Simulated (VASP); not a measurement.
# SiHC in VASP: further runs

SiHC is run at these levels: PBE; tasks: single point.

Everything below comes from runs of VASP 6.6.1. Logs are shortened: lines on timing, memory, paths and dates and some standing lists are left out, and cuts for length are marked.

### Step 1. The cell of the first run

The typed cell holds 6 atoms: a = 5.302 Å, b = 3.102 Å, c = 5.327 Å, α = 90.00°, β = 96.76°, γ = 89.94°.

### Step 2. Single point, PBE

The input, INCAR:

```
SYSTEM = SiHC
ALGO = Normal
EDIFF = 1E-6
ENCUT = 520
GGA = PE
ISIF = 2
ISMEAR = 0
LASPH = .TRUE.
LCHARG = .FALSE.
LREAL = .FALSE.
LWAVE = .FALSE.
NBANDS = 18
NELM = 100
PREC = Accurate
SIGMA = 0.2
```

The input, KPOINTS:

```
k-points
0
G
  8 6 4
  0 0 0
```

The input, POSCAR:

```
SiHC
1.0
    0.1849584233      0.1150745489     -5.2977492842
    1.5516855907     -2.6865465862     -0.0074913603
   -4.5988659702     -2.6573070572      0.4094871003
Si H C
2 2 2
Direct
    0.5563011606      0.4998930111      0.8925245100
    0.4715233882      1.0000508510      0.3848801737
    0.2145284685      1.0005145172      0.7375020296
   -0.1643672770      0.4993937294     -0.1349336661
    0.4212980687      1.0001465855      0.7246101728
    0.5007161910      0.5000013057      0.2287501133
```

Potentials or basis: VASP PAW PBE potentials, release 64 (Si, H, C).

Started as:

```
> cat potpaw_PBE.64/Si/POTCAR potpaw_PBE.64/H/POTCAR potpaw_PBE.64/C/POTCAR > POTCAR
> mpirun -np 1 vasp_std > vasp.out
```

OUTCAR:

```text
SYSTEM = SiHC
   EDIFF = 1E-6
   ENCUT = 520
   GGA = PE
   ISIF = 2
   ISMEAR = 0
   LASPH = .TRUE.
   LREAL = .FALSE.
   NELM = 100
   PREC = Accurate

 ion  position               nearest neighbor table
   1  0.556  0.500  0.893-   4 1.51   6 1.85   5 1.89   5 1.89   2 3.10   2 3.10   2 3.12   2 3.12

   2  0.472  0.000  0.385-   6 1.78   6 1.78   5 1.86   1 3.10   1 3.10   1 3.12   1 3.12
   3  0.215  0.001  0.738-   5 1.11
   4  0.836  0.499  0.865-   1 1.51
   5  0.421  0.000  0.725-   3 1.11   2 1.86   1 1.89   1 1.89
   6  0.501  0.500  0.229-   2 1.78   2 1.78   1 1.85

  LATTYP: Found a triclinic cell.
 ALAT       =     8.1779866848
 B/A-ratio  =     0.3793683698
 C/A-ratio  =     1.3851881609
 COS(alpha) =     0.0004941421
 COS(beta)  =     0.5771337545
 COS(gamma) =     0.7587334890

  Lattice vectors:

 A1 = (   1.4954947888,   8.0304002296,  -0.3945043797)
 A2 = (  -1.5516855907,   2.6865465862,   0.0074913603)
 A3 = (   9.0127735171,   5.1995395655,   4.4787750836)

Analysis of symmetry for initial positions (statically):
=====================================================================
 Subroutine PRICEL returns:
 Original cell was already a primitive cell.

 Routine SETGRP: Setting up the symmetry group for a
 triclinic supercell.

 Subroutine GETGRP returns: Found  1 space group operations
 (whereof  1 operations were pure point group operations)
 out of a pool of  2 trial point group operations.

The static configuration has the point symmetry C_1 .

Analysis of symmetry for dynamics (positions and initial velocities):
=====================================================================
 Subroutine PRICEL returns:
 Original cell was already a primitive cell.

 Routine SETGRP: Setting up the symmetry group for a
 triclinic supercell.

 Subroutine GETGRP returns: Found  1 space group operations
 (whereof  1 operations were pure point group operations)
 out of a pool of  2 trial point group operations.

The dynamic configuration has the point symmetry C_1 .

 Subroutine INISYM returns: Found  1 space group operations
 (whereof  1 operations are pure point group operations),
 and found     1 'primitive' translations

----------------------------------------------------------------------------------------

                                     Primitive cell

  volume of cell :      87.0220

  direct lattice vectors                    reciprocal lattice vectors
     0.184958423  0.115074549 -5.297749284    -0.012870461 -0.006905652 -0.189358747
     1.551685591 -2.686546586 -0.007491360     0.161230821 -0.279100766 -0.000433466
    -4.598865970 -2.657307057  0.409487100    -0.163562270 -0.094448044 -0.007761935

  length of vectors
     5.302225877  3.102469477  5.327150147     0.189921225  0.322324066  0.189032529

  position of ions in fractional coordinates (direct lattice)
     0.556301161  0.499893011  0.892524510
     0.471523388  0.000050851  0.384880174
     0.214528468  0.000514517  0.737502030
     0.835632723  0.499393729  0.865066334
     0.421298069  0.000146585  0.724610173
     0.500716191  0.500001306  0.228750113

  ion indices of the primitive-cell ions
   primitive index   ion index
                 1           1
                 2           2
                 3           3
                 4           4
                 5           5
                 6           6

----------------------------------------------------------------------------------------

 KPOINTS: k-points

Automatic generation of k-mesh.
 Grid dimensions read from file:
 generate k-points for:    8    6    4

 Generating k-lattice:

  Cartesian coordinates                     Fractional coordinates (reciprocal lattice)
    -0.001608808 -0.000863206 -0.023669843     0.125000000 -0.000000000  0.000000000
     0.026871804 -0.046516794 -0.000072244    -0.000000000  0.166666667 -0.000000000
    -0.040890568 -0.023612011 -0.001940484     0.000000000  0.000000000  0.250000000

  Length of vectors
     0.023740153  0.053720678  0.047258132

  Shift w.r.t. Gamma in fractional coordinates (k-lattice)
     0.000000000  0.000000000  0.000000000

 Subroutine IBZKPT returns following result:
 ===========================================

 Found    100 irreducible k-points:

 Following reciprocal coordinates:
            Coordinates               Weight
  0.000000  0.000000  0.000000      1.000000
  0.125000 -0.000000 -0.000000      2.000000
  0.250000 -0.000000 -0.000000      2.000000
  0.375000 -0.000000 -0.000000      2.000000
  0.500000 -0.000000 -0.000000      1.000000
  0.000000  0.166667  0.000000      2.000000
[... 16 lines left out ...]
  0.125000  0.500000 -0.000000      2.000000
  0.250000  0.500000  0.000000      2.000000
 [... further k-points ...]
   k-points           NKPTS =    100   k-points in BZ     NKDIM =    100   number of bands    NBANDS=     18
   number of dos      NEDOS =    301   number of ions     NIONS =      6
   total plane-waves  NPLWV =  38400
   dimension x,y,z NGX =    40 NGY =   24 NGZ =   40
   dimension x,y,z NGXF=    80 NGYF=   48 NGZF=   80
   ions per type =               2   2   2
   NGX,Y,Z   is equivalent  to a cutoff of  12.54, 12.86, 12.48 a.u.
   NGXF,Y,Z  is equivalent  to a cutoff of  25.08, 25.72, 24.97 a.u.
 SYSTEM =  SiHC
   PREC   = accura    normal or accurate (medium, high low for compatibility)
   ISTART =      0    job   : 0-new  1-cont  2-samecut
   ICHARG =      2    charge: 1-file 2-atom 10-const
   ISPIN  =      1    spin polarized calculation?
   LNONCOLLINEAR =      F non collinear calculations
   LSORBIT =      F    spin-orbit coupling
   LASPH  =      T    aspherical Exc in radial PAW
   ENCUT  =  520.0 eV  38.22 Ry    6.18 a.u.   9.86  5.77  9.90*2*pi/ulx,y,z
   NELM   =    100;   NELMIN=  2; NELMDL= -5     # of ELM steps
   EDIFF  = 0.1E-05   stopping-criterion for ELM
   LREAL  =      F    real-space projection
[... 7 lines left out ...]
   TEBEG  =    0.0;   TEEND  =   0.0 temperature during run
   PSTRESS=    0.0 pullay stress
   NELECT =      18.0000    total number of electrons
   NUPDOWN=      -1.0000    fix difference up-down
   EMIN   =  10.00;   EMAX   =-10.00  energy-range for DOS
   EFERMI =   0.00;   METHOD = LEGACY
   ISMEAR =     0;   SIGMA  =   0.20  broadening in eV -4-tet -1-fermi 0-gaus
   EFERMI_NEDOS =   21; number of points for ismear=-14 and -15
   IALGO  =     38    algorithm
   IMIX   =      4    mixing-type and parameters
     AMIX     =   0.40;   BMIX     =  1.00
     AMIX_MAG =   1.60;   BMIX_MAG =  1.00
  volume/ion in A,a.u.               =      14.50        97.88
  Fermi-wavevector in a.u.,A,eV,Ry     =   0.968180  1.829595 12.753722  0.937372
  Thomas-Fermi vector in A             =   2.098128
   LORBIT       =      0    0 simple, 1 ext, 2 COOP (PROOUT), +10 PAW based schemes
   GGA     = PE    functional components
   LHFCALC =     F    Hartree Fock is set to
   AEXX    =    0.0000 exact exchange contribution
   IVDW    =     0    specifies the selected vdW correction
   LEPSILON=     F    determine dielectric tensor
   LRPA    =     F    only Hartree local field effects (RPA)
 non-spin polarized calculation
 Gauss-broadening in eV      SIGMA  =   0.20
  energy-cutoff  :      520.00
  volume of cell :       87.02
 maximum number of plane-waves:      2369
   NGX = 19   NGY = 11   NGZ = 19

 number of electron      17.9999998 magnetization

 Free energy of the ion-electron system (eV)
  ---------------------------------------------------
  ext. energy  EPLUGINS =         0.00000000
  ---------------------------------------------------
  free energy    TOTEN  =       -35.74257056 eV

  energy without entropy =      -35.74257056  energy(sigma->0) =      -35.74257056

 E-fermi :   2.6577     XC(G=0):  -7.8576

 val. band max:        1.8507947177   @ k =   0.5000   0.5000  -0.0000
 cond. band min:       3.4358378095   @ k =   0.5000   0.5000   0.5000
 fundamental gap:      1.5850430918
 Fermi energy:         2.6577121351

 k-point     1 :       0.0000    0.0000    0.0000
  band No.  band energies     occupation
      1     -12.2061      2.00000
      2      -9.3830      2.00000
      3      -6.1749      2.00000
      4      -4.6483      2.00000
      5      -1.6239      2.00000
      6      -0.8921      2.00000
[... 10 lines left out ...]
     17      10.5975      0.00000
     18      11.6459      0.00000

 k-point     2 :       0.1250   -0.0000   -0.0000
  band No.  band energies     occupation
      1     -12.2012      2.00000
      2      -9.3821      2.00000
      3      -6.1814      2.00000
      4      -4.7147      2.00000
      5      -1.5209      2.00000
      6      -0.8914      2.00000
[... 10 lines left out ...]
     17      10.3462      0.00000
     18      11.3556      0.00000

 k-point     3 :       0.2500   -0.0000   -0.0000
  band No.  band energies     occupation
      1     -12.1892      2.00000
      2      -9.3799      2.00000
      3      -6.1991      2.00000
      4      -4.8567      2.00000
      5      -1.2975      2.00000
      6      -0.8896      2.00000
[... 10 lines left out ...]
     17      10.1109      0.00000
     18      11.3053      0.00000

 k-point     4 :       0.3750   -0.0000   -0.0000
  band No.  band energies     occupation
      1     -12.1770      2.00000
      2      -9.3778      2.00000
      3      -6.2199      2.00000
      4      -4.9777      2.00000
      5      -1.1099      2.00000
      6      -0.8878      2.00000
[... 10 lines left out ...]
     17      10.5227      0.00000
     18      11.4258      0.00000

 k-point     5 :       0.5000   -0.0000   -0.0000
  band No.  band energies     occupation
      1     -12.1719      2.00000
      2      -9.3769      2.00000
      3      -6.2295      2.00000
      4      -5.0228      2.00000
      5      -1.0436      2.00000
      6      -0.8871      2.00000
[... 10 lines left out ...]
     17      10.9220      0.00000
     18      11.4795      0.00000

 k-point     6 :       0.0000    0.1667    0.0000
  band No.  band energies     occupation
      1     -11.8825      2.00000
      2      -9.1675      2.00000
      3      -5.9355      2.00000
      4      -4.4295      2.00000
      5      -2.3619      2.00000
      6      -1.5278      2.00000
[... 10 lines left out ...]
     17      10.2806      0.00000
     18      10.9852      0.00000

 k-point     7 :       0.1250    0.1667    0.0000
  band No.  band energies     occupation
      1     -11.8777      2.00000
      2      -9.1668      2.00000
      3      -5.9409      2.00000
      4      -4.4873      2.00000
      5      -2.3577      2.00000
      6      -1.4528      2.00000
[... 10 lines left out ...]
     17      10.3373      0.00000
     18      10.9331      0.00000

 k-point     8 :       0.2500    0.1667    0.0000
  band No.  band energies     occupation
      1     -11.8661      2.00000
      2      -9.1654      2.00000
      3      -5.9556      2.00000
      4      -4.6132      2.00000
      5      -2.3492      2.00000
      6      -1.2856      2.00000
[... 10 lines left out ...]
     17      10.5156      0.00000
     18      10.9569      0.00000
[... 229 lines left out ...]
     17      10.8497      0.00000
     18      10.9719      0.00000

 k-point    20 :      -0.2500    0.3333   -0.0000
  band No.  band energies     occupation
      1     -10.9646      2.00000
      2      -8.8066      2.00000
      3      -5.6023      2.00000
      4      -4.3065      2.00000
      5      -3.6851      2.00000
      6      -2.5494      2.00000
[... 10 lines left out ...]
     17      10.8315      0.00000
     18      11.3744      0.00000

 k-point    21 :      -0.1250    0.3333   -0.0000
  band No.  band energies     occupation
      1     -10.9746      2.00000
      2      -8.8074      2.00000
      3      -5.6109      2.00000
      4      -4.2370      2.00000
      5      -3.6866      2.00000
      6      -2.5358      2.00000
[... 10 lines left out ...]
     17      10.7811      0.00000
     18      11.2220      0.00000

 k-point    22 :       0.0000    0.5000   -0.0000
  band No.  band energies     occupation
      1     -10.0861      2.00000
      2      -9.0683      2.00000
      3      -5.3156      2.00000
      4      -5.0790      2.00000
      5      -2.9176      2.00000
      6      -2.7080      2.00000
[... 10 lines left out ...]
     17      11.3724      0.00000
     18      11.5876      0.00000

 k-point    23 :       0.1250    0.5000   -0.0000
  band No.  band energies     occupation
      1     -10.0834      2.00000
      2      -9.0657      2.00000
      3      -5.3169      2.00000
      4      -5.0717      2.00000
      5      -2.9351      2.00000
      6      -2.7115      2.00000
[... 10 lines left out ...]
     17      11.3436      0.00000
     18      11.5049      0.00000

 k-point    24 :       0.2500    0.5000    0.0000
  band No.  band energies     occupation
      1     -10.0770      2.00000
      2      -9.0594      2.00000
      3      -5.3200      2.00000
      4      -5.0536      2.00000
      5      -2.9768      2.00000
      6      -2.7208      2.00000
[... 10 lines left out ...]
     17      11.2896      0.00000
     18      11.3380      0.00000

 [... further k-points ...]
[... 5 lines left out ...]
  --------------------------------------------------------------------------------------
  -------------------------------------------------------------------------------------
  Total       -0.0552299     -0.0452936      0.0207474     -0.0070483      0.0120415      0.0211007
  in kB       -1.0168472     -0.8339095      0.3819849     -0.1297668      0.2216974      0.3884880
  external PRESSURE =      -0.4895906 kB  Pullay stress =       0.0000000 kB

 VOLUME and BASIS-vectors are now :
 -----------------------------------------------------------------------------
  energy-cutoff  :      520.00
  volume of cell :       87.02
      direct lattice vectors                 reciprocal lattice vectors
     0.184958423  0.115074549 -5.297749284    -0.012870461 -0.006905652 -0.189358747
     1.551685591 -2.686546586 -0.007491360     0.161230821 -0.279100766 -0.000433466
    -4.598865970 -2.657307057  0.409487100    -0.163562270 -0.094448044 -0.007761935

 POSITION                                       TOTAL-FORCE (eV/Angst)
 -----------------------------------------------------------------------------------
     -3.22603     -3.65068     -2.58541         0.003565      0.001444      0.004951
     -1.68272     -0.96862     -2.34041        -0.000783     -0.000883     -0.019851
     -3.35120     -1.93646     -0.83452        -0.005702     -0.003554      0.023119
     -3.04886     -3.54423     -4.07648        -0.002389     -0.001371      0.012005
     -3.25423     -1.87742     -1.93521         0.007104      0.004899     -0.024213
     -0.18353     -1.89352     -2.56274        -0.001795     -0.000534      0.003990
 -----------------------------------------------------------------------------------
    total drift:                               -0.000101     -0.000073      0.000041

  FREE ENERGIE OF THE ION-ELECTRON SYSTEM (eV)
  ---------------------------------------------------
  free  energy   TOTEN  =       -35.7425705607 eV

  energy  without entropy=      -35.7425705603  energy(sigma->0) =      -35.74257056
```

Wall time 84 s (1 thread of AMD EPYC 9R45 (Zen 5), shared host); peak memory 0.25 GiB.

What came out:

```yaml
Free_energy: -35.7426 eV
Pressure: 0.0 GPa
Largest_force: 0.026 eV/Å
Band_gap_on_the_k_mesh: 1.58 eV (least direct gap 1.91 eV)
```

Forces in eV/Å, atoms in the order of the input:
```
Si   0.004  0.001  0.005
Si  -0.001 -0.001 -0.020
H   -0.006 -0.004  0.023
H   -0.002 -0.001  0.012
C    0.007  0.005 -0.024
C   -0.002 -0.001  0.004
```

### Step 3. Single point, PBE

This run uses another cell than the first one, of 15.07 Å³/atom.

The input, INCAR:

```
SYSTEM = SiHC
PREC = Accurate
ENCUT = 520
EDIFF = 1E-6
ISMEAR = 0
SIGMA = 0.02
LREAL = .FALSE.
LASPH = .TRUE.
NELM = 100
ALGO = Normal
ISIF = 2
LWAVE = .FALSE.
LCHARG = .TRUE.
GGA = PE
LELF = .TRUE.
LVHAR = .TRUE.
NBANDS = 18
```

The input, KPOINTS:

```
regular mesh
0
G
  6 10 6
  0 0 0
```

The input, POSCAR:

```
SiHC
1.0
    5.4658193646      0.0000000000      0.2349420906
    0.0000000000      3.1022056879      0.0000000000
   -0.4121840991      0.0000000000      5.3137174806
Si H C
2 2 2
Direct
    0.5539914395      0.0000000000      0.8879467295
    0.4732625162      0.5000000000      0.3873427810
    0.2250650339      0.5000000000      0.7603829785
    0.8232715443      0.0000000000      0.8380141809
    0.4243476439      0.5000000000      0.7310713546
    0.5000618222      0.0000000000      0.2285753088
```

Potentials or basis: VASP PAW PBE potentials, release 64 (Si, H, C).

Started as:

```
> cat potpaw_PBE.64/Si/POTCAR potpaw_PBE.64/H/POTCAR potpaw_PBE.64/C/POTCAR > POTCAR
> mpirun -np 1 vasp_std > vasp.out
```

Wall time 1.9 min (1 thread of AMD EPYC 9R45 (Zen 5), shared host); peak memory 0.28 GiB.

Results (log left out):

```yaml
Free_energy: -35.7528 eV
Pressure: -0.1 GPa
Largest_force: 0.024 eV/Å
Band_gap_on_the_k_mesh: 1.66 eV (least direct gap 1.96 eV)
```

Forces on the atoms (eV/Å):
```
Si   0.016  0.000  0.003
Si  -0.001  0.000  0.000
H   -0.021  0.000  0.003
H   -0.017  0.000  0.001
C    0.023  0.000 -0.008
C    0.000  0.000  0.001
```

Levels at points of the mesh, in eV from the valence-band top:
```tsv
k point	band 5	band 6	band 7	band 8	band 9	band 10	band 11	band 12	band 13	band 14
(0.00, 0.00, 0.00)	-3.45	-2.72	-2.05	-1.28	-1.05	3.16	3.29	4.85	6.37	6.79
(0.50, 0.00, 0.00)	-2.86	-2.72	-2.13	-1.28	-1.04	3.17	3.83	4.27	5.66	7.26
(0.00, 0.50, 0.00)	-4.76	-4.54	-4.51	-3.11	-0.01	2.29	4.29	5.29	5.59	7.04
(0.50, 0.50, 0.00)	-4.85	-4.57	-4.50	-3.33	0.00	2.07	4.98	6.19	6.30	7.04
(0.00, 0.00, 0.50)	-4.00	-3.48	-2.28	-2.12	-1.70	3.23	4.37	5.04	5.53	5.90
(0.50, 0.00, 0.50)	-4.01	-3.39	-2.28	-1.80	-1.70	4.10	4.56	4.86	5.16	6.37
(0.00, 0.50, 0.50)	-4.99	-3.31	-2.78	-2.57	-0.20	2.01	3.43	4.07	5.21	5.22
(0.50, 0.50, 0.50)	-5.09	-3.55	-2.78	-2.55	-0.30	1.66	3.80	4.13	6.11	6.82
```

A k mesh can miss the band edges.
